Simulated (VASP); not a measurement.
# AlAu (Fd-3m) in VASP: a series of runs

AlAu is run at these levels: PBE; tasks: single point, relaxation of cell and atoms.

All numbers are computed with VASP 6.6.1; they aren't measurements. Logs are shortened: lines on timing, memory, paths and dates and some standing lists are left out, and cuts for length are marked.

**1. The cell of the first run**

Symmetry: Fd-3m, No. 227, cubic system. Conventional cell: a = 7.921 Å, b = 7.921 Å, c = 7.921 Å, α = 90.00°, β = 90.00°, γ = 90.00°. Al (site symmetry -43m) has 4 Al at 3.43 Å and 10 Au at 3.43 to 3.96 Å within 4.5 Å. Within 4.5 Å of Au (site symmetry -43m) lie 10 Al at 3.43 to 3.96 Å and 4 Au at 3.43 Å.

**2. Single point, PBE**

INCAR

```
PREC = Accurate
ENCUT = 500
EDIFF = 1E-6
ISMEAR = 0
SIGMA = 0.1
LREAL = F
LASPH = T
NELM = 120
ALGO = Normal
ISIF = 2
LWAVE = F
LCHARG = T
GGA = PE
LELF = T
LVHAR = T
NBANDS = 22
GGA_COMPAT = F
```

KPOINTS

```
Automatic mesh
0
Gamma
  4 4 4
```

POSCAR

```
AlAu
1.0
    0.0000000000      3.9604083100      3.9604083100
    3.9604083100      0.0000000000      3.9604083100
    3.9604083100      3.9604083100      0.0000000000
Al Au
2 2
Direct
    0.7500000000      0.7500000000      0.7500000000
    0.5000000000      0.5000000000      0.5000000000
    0.2500000000      0.2500000000      0.2500000000
    0.0000000000      0.0000000000      0.0000000000
```

Potentials or basis: VASP PAW PBE potentials, release 64 (Al, Au).

Started as:

```bash
> cat potpaw_PBE.64/Al/POTCAR potpaw_PBE.64/Au/POTCAR > POTCAR
> mpirun -np 1 vasp_std > vasp.out
```

OUTCAR:

```text
PREC = Accurate
   ENCUT = 500
   EDIFF = 1E-6
   ISMEAR = 0
   LREAL = F
   LASPH = T
   NELM = 120
   ISIF = 2
   GGA = PE

 ion  position               nearest neighbor table
   1  0.750  0.750  0.750-   4 3.43   4 3.43   4 3.43   4 3.43
   2  0.500  0.500  0.500-   3 3.43   3 3.43   3 3.43   3 3.43
   3  0.250  0.250  0.250-   4 3.43   4 3.43   4 3.43   2 3.43   4 3.43   2 3.43   2 3.43   2 3.43

   4  0.000  0.000  0.000-   1 3.43   1 3.43   1 3.43   1 3.43   3 3.43   3 3.43   3 3.43   3 3.43

  LATTYP: Found a face centered cubic cell.
 ALAT       =     7.9208166200

  Lattice vectors:

 A1 = (   0.0000000000,   3.9604083100,   3.9604083100)
 A2 = (   3.9604083100,   0.0000000000,   3.9604083100)
 A3 = (   3.9604083100,   3.9604083100,   0.0000000000)

Analysis of symmetry for initial positions (statically):
=====================================================================
 Subroutine PRICEL returns:
 Original cell was already a primitive cell.

 Routine SETGRP: Setting up the symmetry group for a
 face centered cubic supercell.

 Subroutine GETGRP returns: Found 48 space group operations
 (whereof 24 operations were pure point group operations)
 out of a pool of 48 trial point group operations.

The static configuration has the point symmetry T_d .
 The point group associated with its full space group is O_h .

Analysis of symmetry for dynamics (positions and initial velocities):
=====================================================================
 Subroutine PRICEL returns:
 Original cell was already a primitive cell.

 Routine SETGRP: Setting up the symmetry group for a
 face centered cubic supercell.

 Subroutine GETGRP returns: Found 48 space group operations
 (whereof 24 operations were pure point group operations)
 out of a pool of 48 trial point group operations.

The dynamic configuration has the point symmetry T_d .
 The point group associated with its full space group is O_h .

 Subroutine INISYM returns: Found 48 space group operations
 (whereof 24 operations are pure point group operations),
 and found     1 'primitive' translations

----------------------------------------------------------------------------------------

                                     Primitive cell
[... 74 lines left out ...]
   LSORBIT =      F    spin-orbit coupling
   LASPH  =      T    aspherical Exc in radial PAW
   ENCUT  =  500.0 eV  36.75 Ry    6.06 a.u.  10.21 10.21 10.21*2*pi/ulx,y,z
   NELM   =    120;   NELMIN=  2; NELMDL= -5     # of ELM steps
   EDIFF  = 0.1E-05   stopping-criterion for ELM
   LREAL  =      F    real-space projection
   EDIFFG = 0.1E-04   stopping-criterion for IOM
   NSW    =      0    number of steps for IOM
   IBRION =     -1    ionic relax: 0-MD 1-quasi-New 2-CG
   NFREE  =      0    steps in history (QN), initial steepest desc. (CG)
   ISIF   =      2    stress and relaxation
   ISYM   =      2    0-nonsym 1-usesym 2-fastsym
   POTIM  = 0.5000    time-step for ionic-motion
   TEBEG  =    0.0;   TEEND  =   0.0 temperature during run
   PSTRESS=    0.0 pullay stress
   NELECT =      28.0000    total number of electrons
   NUPDOWN=      -1.0000    fix difference up-down
   EMIN   =  10.00;   EMAX   =-10.00  energy-range for DOS
   EFERMI =   0.00;   METHOD = LEGACY
   ISMEAR =     0;   SIGMA  =   0.10  broadening in eV -4-tet -1-fermi 0-gaus
   EFERMI_NEDOS =   21; number of points for ismear=-14 and -15
   IALGO  =     38    algorithm
   IMIX   =      4    mixing-type and parameters
     AMIX     =   0.40;   BMIX     =  1.00
     AMIX_MAG =   1.60;   BMIX_MAG =  1.00
  volume/ion in A,a.u.               =      31.06       209.60
  Fermi-wavevector in a.u.,A,eV,Ry     =   0.996271  1.882679 13.504547  0.992556
  Thomas-Fermi vector in A             =   2.128348
   LORBIT       =      0    0 simple, 1 ext, 2 COOP (PROOUT), +10 PAW based schemes
   GGA     = PE    functional components
   LHFCALC =     F    Hartree Fock is set to
   AEXX    =    0.0000 exact exchange contribution
   IVDW    =     0    specifies the selected vdW correction
   LEPSILON=     F    determine dielectric tensor
   LRPA    =     F    only Hartree local field effects (RPA)
 non-spin polarized calculation
 Gauss-broadening in eV      SIGMA  =   0.10
  energy-cutoff  :      500.00
  volume of cell :      124.24
 maximum number of plane-waves:      3178
 NGX is ok and might be reduce to    42
   NGX = 21   NGY = 21   NGZ = 21

 number of electron      28.0000004 magnetization

 Free energy of the ion-electron system (eV)
  ---------------------------------------------------
  ext. energy  EPLUGINS =         0.00000000
  ---------------------------------------------------
  free energy    TOTEN  =       -10.44426111 eV

  energy without entropy =      -10.42291128  energy(sigma->0) =      -10.43358619

 E-fermi :   2.4920     XC(G=0):  -8.7131

 val. band max:        2.4848918022   @ k =   0.5000   0.2500   0.0000
 cond. band min:       2.6693370890   @ k =   0.2500   0.2500   0.0000
 fundamental gap:      0.1844452868
 Fermi energy:         2.4920498823

 k-point     1 :       0.0000    0.0000    0.0000
  band No.  band energies     occupation
      1      -3.8970      2.00000
      2      -0.4177      2.00000
      3      -0.4177      2.00000
      4      -0.4177      2.00000
      5      -0.3812      2.00000
      6      -0.3812      2.00000
[... 189 lines left out ...]
     21       8.9973      0.00000
     22       8.9973      0.00000

------------------------ aborting loop because EDIFF is reached ----------------------------------------

  FORCE on cell =-STRESS in cart. coord.  units (eV):
  Direction    XX          YY          ZZ          XY          YZ          ZX
  --------------------------------------------------------------------------------------
  -------------------------------------------------------------------------------------
  Total       -7.9576419     -7.9576419     -7.9576419      0.0000000      0.0000000      0.0000000
  in kB     -102.6230907   -102.6230907   -102.6230907      0.0000000      0.0000000      0.0000000
  external PRESSURE =    -102.6230907 kB  Pullay stress =       0.0000000 kB

 VOLUME and BASIS-vectors are now :
 -----------------------------------------------------------------------------
  energy-cutoff  :      500.00
  volume of cell :      124.24
      direct lattice vectors                 reciprocal lattice vectors
     0.000000000  3.960408310  3.960408310    -0.126249609  0.126249609  0.126249609
     3.960408310  0.000000000  3.960408310     0.126249609 -0.126249609  0.126249609
     3.960408310  3.960408310  0.000000000     0.126249609  0.126249609 -0.126249609

 POSITION                                       TOTAL-FORCE (eV/Angst)
 -----------------------------------------------------------------------------------
      5.94061      5.94061      5.94061         0.000000      0.000000      0.000000
      3.96041      3.96041      3.96041        -0.000000     -0.000000     -0.000000
      1.98020      1.98020      1.98020         0.000000      0.000000     -0.000000
      0.00000      0.00000      0.00000        -0.000000     -0.000000      0.000000
 -----------------------------------------------------------------------------------
    total drift:                               -0.000000     -0.000000      0.000000

  FREE ENERGIE OF THE ION-ELECTRON SYSTEM (eV)
  ---------------------------------------------------
  free  energy   TOTEN  =       -10.4442611079 eV

  energy  without entropy=      -10.4229112766  energy(sigma->0) =      -10.43358619
```

stdout:

```text
POSCAR found type information on POSCAR AlAu
 POSCAR found :  2 types and       4 ions
 scaLAPACK will be used
 LDA part: xc-table for (Slater+PW92), standard interpolation
 POSCAR, INCAR and KPOINTS ok, starting setup
 FFT: planning ... GRIDC
 FFT: planning ... GRID_SOFT
 FFT: planning ... GRID
 WAVECAR not read
 entering main loop
```

It took 28 s on 1 thread of Intel Xeon (Emerald Rapids), shared host; peak memory 0.25 GiB.

What came out:

```
Free energy            : -10.4443 eV
Pressure               : -10.3 GPa
Band gap on the k mesh : zero (bands 14 and 15 overlap by 2.16 eV)
```

Caveat: the cell stands under tension; spin-orbit coupling is left out, which moves the levels of the heavy elements.

**3. Relaxation of cell and atoms, PBE**

INCAR

```
SYSTEM = AlAu
  PREC = Accurate
  ENCUT = 500
  EDIFF = 1E-7
  ISMEAR = 0
  SIGMA = 0.1
  LREAL = .FALSE.
  LASPH = .TRUE.
  NELM = 120
  ALGO = Normal
  ISIF = 3
  LWAVE = .FALSE.
  LCHARG = .FALSE.
  GGA = PE
  IBRION = 2
  NSW = 90
  EDIFFG = -0.04
  GGA_COMPAT = .FALSE.
  NELMIN = 4
```

KPOINTS

```
Automatic mesh
0
G
  4 4 4
  0 0 0
```

POSCAR is that of step 2.

Potentials or basis: VASP PAW PBE potentials, release 64 (Al, Au).

Started as:

```bash
> cat potpaw_PBE.64/Al/POTCAR potpaw_PBE.64/Au/POTCAR > POTCAR
> mpirun -np 1 vasp_std > vasp.out
```

It took 2.8 min on 1 thread of Intel Xeon (Emerald Rapids), shared host; peak memory 0.29 GiB.

It converged, with:

| Property | Result |
| --- | --- |
| Free energy | -13.8788 eV |
| Relaxed volume | 17.67 Å³/atom |
| Relaxed cell | a = 4.641 Å, b = 4.641 Å, c = 4.641 Å, α = 60.00°, β = 60.00°, γ = 60.00° |
| Space group after relaxing (to 0.1 Å) | Fd-3m (No. 227) |
| Pressure after relaxing | 0.0 GPa |
| Band gap on the k mesh | zero (bands 14 and 15 overlap by 1.31 eV) |

Final structure:
```yaml
crystal:
  lattice:
    - [0.00000, 3.28175, 3.28175]
    - [3.28175, 0.00000, 3.28175]
    - [3.28175, 3.28175, 0.00000]
  atoms:
    - { symbol: Al, position: [0.75000, 0.75000, 0.75000] }
    - { symbol: Al, position: [0.50000, 0.50000, 0.50000] }
    - { symbol: Au, position: [0.25000, 0.25000, 0.25000] }
    - { symbol: Au, position: [0.00000, 0.00000, 0.00000] }
```

Levels at points of the mesh, in eV from the Fermi level:
```tsv
k point	band 10	band 11	band 12	band 13	band 14	band 15	band 16	band 17
(0.00, 0.00, 0.00)	-3.38	-3.38	0.62	0.97	1.19	1.19	1.19	2.99
(0.50, 0.00, 0.00)	-3.71	-3.71	-3.48	-0.33	0.92	0.92	1.37	1.37
(0.50, 0.50, 0.00)	-3.63	-3.38	-3.38	-2.91	-2.91	-0.11	-0.11	6.85
```

Caveat: the volume moved by over 15 % at a fixed basis, so the end points are rough; spin-orbit coupling is left out, which moves the levels of the heavy elements.

The gap in the log of VASP goes by the Fermi energy; the results here count the filled bands.